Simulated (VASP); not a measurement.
# Lu (Im-3m) in VASP: further runs, part 2 of 2

VASP 6.6.1.

### Step 3. Relaxation of cell and atoms, r2SCAN+D3(BJ)

File POSCAR:

```
Lu
1.0
   -1.9541071088      1.9541071088      1.9541071088
    1.9541071088     -1.9541071088      1.9541071088
    1.9541071088      1.9541071088     -1.9541071088
Lu
1
Direct
    0.0000000000      0.0000000000      0.0000000000
```

File INCAR.step1:

```
ALGO = Normal
EDIFF = 1E-4
ENCUT = 600
GGA = PE
ISMEAR = -1
LASPH = T
LCHARG = F
LREAL = F
LWAVE = T
NELM = 60
PREC = Accurate
SIGMA = 0.05
```

File INCAR.step2:

```
ALGO = Normal
EDIFF = 1E-7
EDIFFG = -0.01
ENCUT = 600
IBRION = 2
ISIF = 3
ISMEAR = -1
ISTART = 1
IVDW = 12
LASPH = T
LCHARG = F
LMIXTAU = T
LREAL = F
LWAVE = F
METAGGA = R2SCAN
NELM = 60
NSW = 60
PREC = Accurate
SIGMA = 0.05
VDW_A1 = 0.49484001
VDW_A2 = 5.73083694
VDW_S6 = 1.0
VDW_S8 = 0.78981345
```

File KPOINTS:

```
k-points
0
Gamma
  10 10 10
```

Potentials or basis: VASP PAW PBE potentials, release 64 (Lu).

Launch:

```bash
> cat potpaw_PBE.64/Lu/POTCAR > POTCAR
> cp INCAR.step1 INCAR
> mpirun -np 1 vasp_std > vasp.out
> cp INCAR.step2 INCAR
> mpirun -np 1 vasp_std > vasp.out
```

OUTCAR:

```text
EDIFF = 1E-7
   EDIFFG = -0.01
   ENCUT = 600
   IBRION = 2
   ISIF = 3
   ISMEAR = -1
   ISTART = 1
   IVDW = 12
   LASPH = T
   LREAL = F
   METAGGA = R2SCAN
   NELM = 60
   NSW = 60
   PREC = Accurate
 IVDW          = 12

 ion  position               nearest neighbor table
   1  0.000  0.000  0.000-

  LATTYP: Found a body centered cubic cell.
 ALAT       =     3.9082142176

  Lattice vectors:

 A1 = (  -1.9541071088,   1.9541071088,   1.9541071088)
 A2 = (   1.9541071088,  -1.9541071088,   1.9541071088)
 A3 = (   1.9541071088,   1.9541071088,  -1.9541071088)

Analysis of symmetry for initial positions (statically):
=====================================================================
 Subroutine PRICEL returns:
 Original cell was already a primitive cell.

 Routine SETGRP: Setting up the symmetry group for a
 body centered cubic supercell.

 Subroutine GETGRP returns: Found 48 space group operations
 (whereof 48 operations were pure point group operations)
 out of a pool of 48 trial point group operations.

The static configuration has the point symmetry O_h .

Analysis of symmetry for dynamics (positions and initial velocities):
=====================================================================
 Subroutine PRICEL returns:
 Original cell was already a primitive cell.

 Routine SETGRP: Setting up the symmetry group for a
 body centered cubic supercell.

 Subroutine GETGRP returns: Found 48 space group operations
 (whereof 48 operations were pure point group operations)
 out of a pool of 48 trial point group operations.

The dynamic configuration has the point symmetry O_h .

 Subroutine INISYM returns: Found 48 space group operations
 (whereof 48 operations are pure point group operations),
 and found     1 'primitive' translations

----------------------------------------------------------------------------------------

                                     Primitive cell

  volume of cell :      29.8473

  direct lattice vectors                    reciprocal lattice vectors
    -1.954107109  1.954107109  1.954107109     0.000000000  0.255871338  0.255871338
     1.954107109 -1.954107109  1.954107109     0.255871338  0.000000000  0.255871338
     1.954107109  1.954107109 -1.954107109     0.255871338  0.255871338  0.000000000

  length of vectors
     3.384612796  3.384612796  3.384612796     0.361856716  0.361856716  0.361856716

  position of ions in fractional coordinates (direct lattice)
     0.000000000  0.000000000  0.000000000

  ion indices of the primitive-cell ions
   primitive index   ion index
                 1           1

----------------------------------------------------------------------------------------

 KPOINTS: k-points

Automatic generation of k-mesh.
 Grid dimensions read from file:
 generate k-points for:   10   10   10

 Generating k-lattice:

  Cartesian coordinates                     Fractional coordinates (reciprocal lattice)
     0.000000000  0.025587134  0.025587134     0.100000000  0.000000000  0.000000000
     0.025587134  0.000000000  0.025587134     0.000000000  0.100000000  0.000000000
     0.025587134  0.025587134  0.000000000     0.000000000  0.000000000  0.100000000

  Length of vectors
     0.036185672  0.036185672  0.036185672

  Shift w.r.t. Gamma in fractional coordinates (k-lattice)
     0.000000000  0.000000000  0.000000000

 Subroutine IBZKPT returns following result:
 ===========================================

 Found     47 irreducible k-points:

 Following reciprocal coordinates:
            Coordinates               Weight
  0.000000  0.000000  0.000000      1.000000
  0.100000  0.000000  0.000000     12.000000
  0.200000  0.000000  0.000000     12.000000
  0.300000  0.000000  0.000000     12.000000
  0.400000  0.000000  0.000000     12.000000
  0.500000  0.000000  0.000000      6.000000
[... 16 lines left out ...]
  0.300000  0.300000  0.100000      8.000000
 -0.300000  0.300000  0.100000     24.000000
 [... further k-points ...]
   k-points           NKPTS =     47   k-points in BZ     NKDIM =     47   number of bands    NBANDS=     16
   number of dos      NEDOS =    301   number of ions     NIONS =      1
   total plane-waves  NPLWV =  21952
   dimension x,y,z NGX =    28 NGY =   28 NGZ =   28
   dimension x,y,z NGXF=    56 NGYF=   56 NGZF=   56
   ions per type =               1
   NGX,Y,Z   is equivalent  to a cutoff of  13.75, 13.75, 13.75 a.u.
   NGXF,Y,Z  is equivalent  to a cutoff of  27.51, 27.51, 27.51 a.u.
 SYSTEM =  unknown system
   PREC   = accura    normal or accurate (medium, high low for compatibility)
   ISTART =      1    job   : 0-new  1-cont  2-samecut
   ICHARG =      0    charge: 1-file 2-atom 10-const
   ISPIN  =      1    spin polarized calculation?
   LNONCOLLINEAR =      F non collinear calculations
   LSORBIT =      F    spin-orbit coupling
   LASPH  =      T    aspherical Exc in radial PAW
   ENCUT  =  600.0 eV  44.10 Ry    6.64 a.u.   6.76  6.76  6.76*2*pi/ulx,y,z
   NELM   =     60;   NELMIN=  2; NELMDL=  0     # of ELM steps
   EDIFF  = 0.1E-06   stopping-criterion for ELM
   LREAL  =      F    real-space projection
   EDIFFG = -.1E-01   stopping-criterion for IOM
   NSW    =     60    number of steps for IOM
   IBRION =      2    ionic relax: 0-MD 1-quasi-New 2-CG
   NFREE  =      1    steps in history (QN), initial steepest desc. (CG)
   ISIF   =      3    stress and relaxation
   ISYM   =      2    0-nonsym 1-usesym 2-fastsym
   POTIM  = 0.5000    time-step for ionic-motion
   TEBEG  =    0.0;   TEEND  =   0.0 temperature during run
   PSTRESS=    0.0 pullay stress
   NELECT =      25.0000    total number of electrons
   NUPDOWN=      -1.0000    fix difference up-down
   EMIN   =  10.00;   EMAX   =-10.00  energy-range for DOS
   EFERMI =   0.00;   METHOD = LEGACY
   ISMEAR =    -1;   SIGMA  =   0.05  broadening in eV -4-tet -1-fermi 0-gaus
   EFERMI_NEDOS =   21; number of points for ismear=-14 and -15
   IALGO  =     38    algorithm
   IMIX   =      4    mixing-type and parameters
     AMIX     =   0.40;   BMIX     =  1.00
     AMIX_MAG =   1.60;   BMIX_MAG =  1.00
  volume/ion in A,a.u.               =      29.85       201.42
  Fermi-wavevector in a.u.,A,eV,Ry     =   1.543191  2.916209 32.401456  2.381440
  Thomas-Fermi vector in A             =   2.648889
   LORBIT       =      0    0 simple, 1 ext, 2 COOP (PROOUT), +10 PAW based schemes
   METAGGA = R2SCAN    functional components
   LHFCALC =     F    Hartree Fock is set to
   AEXX    =    0.0000 exact exchange contribution
   IVDW    =    12    specifies the selected vdW correction
   LEPSILON=     F    determine dielectric tensor
   LRPA    =     F    only Hartree local field effects (RPA)
 conjugate gradient relaxation of ions
 non-spin polarized calculation
  energy-cutoff  :      600.00
  volume of cell :       29.85
 maximum number of plane-waves:      1007
   NGX = 13   NGY = 13   NGZ = 13

--------------------------------------- Ionic step        1  -------------------------------------------

 number of electron      24.9999996 magnetization

 Free energy of the ion-electron system (eV)
  ---------------------------------------------------
  ext. energy  EPLUGINS =         0.00000000
  ---------------------------------------------------
  free energy    TOTEN  =       -37.95603341 eV

  energy without entropy =      -37.94028609  energy(sigma->0) =      -37.94815975

------------------------ aborting loop because EDIFF is reached ----------------------------------------

 Edisp (eV)   -0.16428

 E8    (eV) :    -0.0711
[... 108 lines left out ...]
--------------------------------------- Ionic step        4  -------------------------------------------

 number of electron      24.9999992 magnetization

 Free energy of the ion-electron system (eV)
  ---------------------------------------------------
  ext. energy  EPLUGINS =         0.00000000
  ---------------------------------------------------
  free energy    TOTEN  =       -37.95367094 eV

  energy without entropy =      -37.93849028  energy(sigma->0) =      -37.94608061

 E-fermi :   2.3458     XC(G=0): -11.6144

 val. band max:        2.2939688062   @ k =   0.4000   0.2000  -0.0000
 cond. band min:       2.3865525497   @ k =   0.2000   0.2000   0.1000
 fundamental gap:      0.0925837435
 Fermi energy:         2.3457544194

 k-point     1 :       0.0000    0.0000    0.0000
  band No.  band energies     occupation
      1     -55.7706      2.00000
      2     -25.5243      2.00000
      3     -25.5243      2.00000
      4     -25.5243      2.00000
      5      -4.0925      2.00000
      6      -3.0232      2.00000
[... 433 lines left out ...]
      3     -25.6493      2.00000
      4     -25.5634      2.00000
      5      -3.0087      2.00000
      6      -2.9844      2.00000
[... 8 lines left out ...]
     15       5.8269      0.00000
     16       7.2416      0.00000

 [... further k-points ...]

------------------------ aborting loop because EDIFF is reached ----------------------------------------

 Edisp (eV)   -0.16909

 E8    (eV) :    -0.0732
[... 24 lines left out ...]
  FREE ENERGIE OF THE ION-ELECTRON SYSTEM (eV)
  ---------------------------------------------------
  free  energy   TOTEN  =       -38.1227587441 eV

  energy  without entropy=      -38.1075780820  energy(sigma->0) =      -38.11516841

 reached required accuracy - stopping structural energy minimisation
```

OUTCAR.step1:

```text
EDIFF = 1E-4
   ENCUT = 600
   GGA = PE
   ISMEAR = -1
   LASPH = T
   LREAL = F
[... 669 lines left out ...]

 POSITION                                       TOTAL-FORCE (eV/Angst)
 -----------------------------------------------------------------------------------
      0.00000      0.00000      0.00000         0.000000     -0.000000      0.000000
 -----------------------------------------------------------------------------------
    total drift:                               -0.000000     -0.000000     -0.000000

  FREE ENERGIE OF THE ION-ELECTRON SYSTEM (eV)
  ---------------------------------------------------
  free  energy   TOTEN  =        -4.3889633812 eV

  energy  without entropy=       -4.3698826709  energy(sigma->0) =       -4.37942303
```

It took 5.3 min on 1 thread of Intel Xeon 6975P-C (Granite Rapids), shared host; peak memory 0.2 GiB.

Results:

```yaml
Free_energy: -38.1228 eV
Relaxed_volume: 29.02 Å³/atom
Relaxed_cell: a = 3.353 Å, b = 3.353 Å, c = 3.353 Å, α = 109.47°, β = 109.47°, γ = 109.47°
Space_group_after_relaxing_to_0.1_Å: Im-3m (No. 229)
Energy_gained_by_relaxing: 2.4 meV/atom
Ionic_steps: 4
Pressure_after_relaxing: 0.0 GPa
Band_gap_on_the_k_mesh: zero (an odd number of electrons rules out a gap without spin polarisation)
Dispersion_energy_per_atom: -0.169 eV
```

Step by step:
| step | energy change (eV) | largest force (eV/Å) | pressure (GPa) | volume (Å³) |
| --- | --- | --- | --- | --- |
| 1 | 0.0000 | 0.0000 | -1.13 | 29.85 |
| 2 | -0.0023 | 0.0000 | 0.13 | 28.94 |
| 3 | -0.0025 | 0.0000 | -0.11 | 29.08 |
| 4 | -0.0024 | 0.0000 | 0.00 | 29.02 |

Final structure:
```
Lu
1.0
    -1.93588    1.93588    1.93588
     1.93588   -1.93588    1.93588
     1.93588    1.93588   -1.93588
Lu
1
Direct
  0.00000 0.00000 0.00000
```

Caveat: the PAW data sets were made with another functional, which shifts forces and pressure a little; spin-orbit coupling is left out, which moves the levels of the heavy elements.

### Step 4. Relaxation of cell and atoms, r2SCAN+D4

POSCAR is that of step 3.

File INCAR.step1:

```
SYSTEM = Lu
PREC = Accurate ; ENCUT = 600
ISMEAR = -1 ; SIGMA = 0.05
LREAL = .False. ; LASPH = .True.
NELM = 100 ; GGA = PE
ALGO = Normal ; EDIFF = 1E-4
LWAVE = .True. ; LCHARG = .False.
```

File INCAR.step2:

```
SYSTEM = Lu
PREC = Accurate ; ENCUT = 600
EDIFF = 1E-7 ; ISMEAR = -1
SIGMA = 0.05 ; LREAL = .False.
LASPH = .True. ; NELM = 100
ALGO = Normal ; ISIF = 3
LWAVE = .False. ; LCHARG = .False.
METAGGA = R2SCAN ; LMIXTAU = .True.
IVDW = 13 ; VDW_S6 = 1.0
VDW_S8 = 0.6018749 ; VDW_A1 = 0.51559235
VDW_A2 = 5.77342911 ; IBRION = 2
NSW = 60 ; EDIFFG = -0.01
ISTART = 1
```

File KPOINTS:

```
regular mesh
0
Gamma
  10 10 10
  0 0 0
```

Launch:

```bash
> cat potpaw_PBE.64/Lu/POTCAR > POTCAR
> cp INCAR.step1 INCAR
> mpirun -np 1 vasp_std > vasp.out
> cp INCAR.step2 INCAR
> mpirun -np 1 vasp_std > vasp.out
```

It took 2.7 min on 1 thread of Intel Xeon 6975P-C (Granite Rapids), shared host; peak memory 0.19 GiB.

Results (log left out):

```
Free energy                           : -38.0123 eV
Relaxed volume                        : 29.43 Å³/atom
Relaxed cell                          : a = 3.369 Å, b = 3.369 Å, c = 3.369 Å, α = 109.47°, β = 109.47°, γ = 109.47°
Space group after relaxing (to 0.1 Å) : Im-3m (No. 229)
Energy gained by relaxing             : 0.3 meV/atom
Ionic steps                           : 2
Pressure after relaxing               : 0.0 GPa
Band gap on the k mesh                : zero (an odd number of electrons rules out a gap without spin polarisation)
Dispersion energy per atom            : -0.057 eV
```

The path:
| step | energy change (eV) | largest force (eV/Å) | pressure (GPa) | volume (Å³) |
| --- | --- | --- | --- | --- |
| 1 | 0.0000 | 0.0000 | -0.52 | 29.85 |
| 2 | -0.0003 | 0.0000 | 0.01 | 29.43 |

Final structure:
```
CELL_PARAMETERS angstrom
-1.94503 1.94503 1.94503
1.94503 -1.94503 1.94503
1.94503 1.94503 -1.94503
ATOMIC_POSITIONS crystal
Lu 0.00000 0.00000 0.00000
```

Levels at points of the mesh, in eV from the Fermi level:
| k point | band 9 | band 10 | band 11 | band 12 | band 13 | band 14 | band 15 | band 16 |
| --- | --- | --- | --- | --- | --- | --- | --- | --- |
| (0.00, 0.00, 0.00) | -5.30 | -5.30 | -5.30 | -5.28 | 2.45 | 2.45 | 2.46 | 4.61 |
| (0.50, 0.00, 0.00) | -5.31 | -5.31 | -5.29 | -2.54 | 0.31 | 0.59 | 4.45 | 5.39 |
| (0.50, 0.50, 0.50) | -5.29 | -5.29 | -5.29 | -1.61 | -1.61 | 5.97 | 5.97 | 5.97 |

Caveat: the PAW data sets were made with another functional, which shifts forces and pressure a little; spin-orbit coupling is left out, which moves the levels of the heavy elements.

### Step 5. Overview

| level | gap on the mesh (eV) | pressure (GPa) | relaxed volume (Å³/atom) |
| --- | --- | --- | --- |
| r2SCAN | none | 0.0 | 29.69 |
| r2SCAN+D3(BJ) | none | 0.0 | 29.02 |
| r2SCAN+D4 | none | 0.0 | 29.43 |

Alike in all rows: task relaxation of cell and atoms; potentials or basis VASP PAW PBE potentials, release 64 (Lu); no spin polarisation; cell relaxed; k mesh 10 × 10 × 10; cutoff (eV) 600; smearing fermi-dirac 0.05 eV.

Caveats: the PAW data sets were made with another functional, which shifts forces and pressure a little; spin-orbit coupling is left out, which moves the levels of the heavy elements.

Total energies depend on the potentials used, so only differences within one code and one set of settings carry meaning.

The gap in the log of VASP goes by the Fermi energy; the results here count the filled bands.